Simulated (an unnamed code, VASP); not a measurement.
# Two plane-wave programs on Li2O

```xyz
3
Lattice="0.0000 2.3095 2.3095 2.3095 0.0000 2.3095 2.3095 2.3095 0.0000" Properties=species:S:1:pos:R:3 pbc="T T T"
Li    1.1547    1.1547    1.1547
Li    3.4642    3.4642    3.4642
O     0.0000    0.0000    0.1875
```

Change from the starting cell: all O atoms moved +0.188 Å, as atom 3 along Cartesian [0 0 1].

Alike in both runs: task single point; functional PBEsol; k mesh 8 × 8 × 8; occupations gaussian, width 0.05 eV; no spin polarisation.

```csv
,VASP,unnamed code
version,VASP 6.6.1,unnamed code
potentials or method,"VASP PAW PBE potentials, release 64 (Li_sv, O)","scalar-relativistic, plane waves, PAW"
plane-wave cutoff (eV),750,420
valence electrons in the cell,12,12
```

```tsv
	VASP	unnamed code	unnamed code less VASP
gap on the k mesh at the Fermi level (eV)	4.73	4.74	+0.010
least direct gap on the mesh (eV)	5.07	5.07	0.000
pressure (GPa)	-0.2	-0.3	-0.07
traceless stress, the component that is largest in VASP (GPa)	-1.00	-0.93	+0.077
rms of the force components (eV/Å)	0.382	0.368	-0.0144
```

VASP's potentials were made for PBE, not for PBEsol. Atom by atom the forces differ by 0.014 eV/Å (rms over components).
